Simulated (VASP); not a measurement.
Write the native input for VASP 6.6.1 that does the following.

```yaml
Task: relaxation of shape and atoms at fixed volume
Functional: PBE
Dispersion: D3(BJ)
Potentials_or_basis: VASP PAW PBE potentials, release 64 (Te, Mo_sv)
Cutoff: 600 eV
k_mesh: 10 × 10 × 2
Occupations: gaussian, width 0.05 eV
Spin: no spin polarisation
Dipole_correction: no
Further_INCAR_settings: ALGO = Normal; EDIFF = 1e-06; IBRION = 2; EDIFFG = -0.01; NSW = 60; ISIF = 4
```

The structure of Te2Mo lies in POSCAR:

```
Te2Mo
1.0
    3.5338133265      0.0000000000      0.0000000000
   -1.7669066632      3.0603721130      0.0000000000
    0.0000000000      0.0000000000     13.9493303388
Te Mo
4 2
Direct
    0.3333333333      0.6666666667      0.6190379164
    0.6666666667      0.3333333333      0.1190379164
    0.3333333333      0.6666666667      0.8809620836
    0.6666666667      0.3333333333      0.3809620836
    0.3333333333      0.6666666667      0.2500000000
    0.6666666667      0.3333333333      0.7500000000
```

The input as run:

INCAR

```
SYSTEM = Te2Mo
  PREC = Accurate
  ENCUT = 600
  EDIFF = 1E-6
  ISMEAR = 0
  SIGMA = 0.05
  LREAL = .False.
  LASPH = .True.
  NELM = 60
  ALGO = Normal
  ISIF = 4
  LWAVE = .False.
  LCHARG = .False.
  GGA = PE
  IVDW = 12
  IBRION = 2
  NSW = 60
  EDIFFG = -0.01
```

KPOINTS

```
regular mesh
0
Gamma
  10 10 2
  0 0 0
```

Potentials or basis: VASP PAW PBE potentials, release 64 (Te, Mo_sv).

Command:

```console
$ cat potpaw_PBE.64/Te/POTCAR potpaw_PBE.64/Mo_sv/POTCAR > POTCAR
$ mpirun -np 1 vasp_std > vasp.out
```

It gave:

```yaml
Energy_gained_by_relaxing: 1.8 meV/atom
Ionic_steps: 5
Pressure_after_relaxing: -1.5 GPa
Largest_force_after_relaxing: 0.005 eV/Å
Band_gap_on_the_k_mesh: 0.72 eV (least direct gap 1.15 eV)
Dispersion_energy_per_atom: -0.533 eV
```

Caveat: spin-orbit coupling is left out, which moves the levels of the heavy elements.

Wall time 14 min on 1 thread of Intel Xeon 8259CL, on a shared host, peak memory 0.39 GiB.
